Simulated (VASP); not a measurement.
Write the native input for VASP 6.6.1 that does the following.

```yaml
Task: single point
Functional: LDA
Potentials_or_basis: VASP PAW LDA potentials, release 64 (Be)
Cutoff: 600 eV
k_mesh: 24 × 24 × 13
Occupations: gaussian, width 0.05 eV
Spin: no spin polarisation
Dipole_correction: no
Further_INCAR_settings: ALGO = Normal; EDIFF = 1e-06; NBANDS = 9
```

The structure of Be lies in POSCAR:

```
Be
1.0
    2.2281606107      0.0000000000      0.0000000000
   -1.1140803054      1.9296436926      0.0000000000
    0.0000000000      0.0000000000      3.5115684924
Be
2
Direct
    0.3333333333      0.6666666667      0.2500000000
    0.6666666667      0.3333333333      0.7500000000
```

These files were run (other wordings do the same):

INCAR

```
PREC = Accurate ; ENCUT = 600
EDIFF = 1E-6 ; ISMEAR = 0
SIGMA = 0.05 ; LREAL = False
LASPH = True ; NELM = 120
ALGO = Normal ; ISIF = 2
LWAVE = False ; LCHARG = True
GGA = CA ; LELF = True
LVHAR = True ; NBANDS = 9
GGA_COMPAT = False
```

KPOINTS

```
regular mesh
0
Gamma
  24 24 13
```

Potentials or basis: VASP PAW LDA potentials, release 64 (Be).

Run with:

```sh
$ cat potpaw_LDA.64/Be/POTCAR > POTCAR
$ mpirun -np 1 vasp_std > vasp.out
```

It gave:

```yaml
Pressure: 0.5 GPa
Band_gap_on_the_k_mesh: zero (bands 2 and 3 overlap by 2.10 eV)
```

Run time: 32 s on 1 thread of Intel Xeon 8481C, with other jobs on the host, peak memory 0.17 GiB.
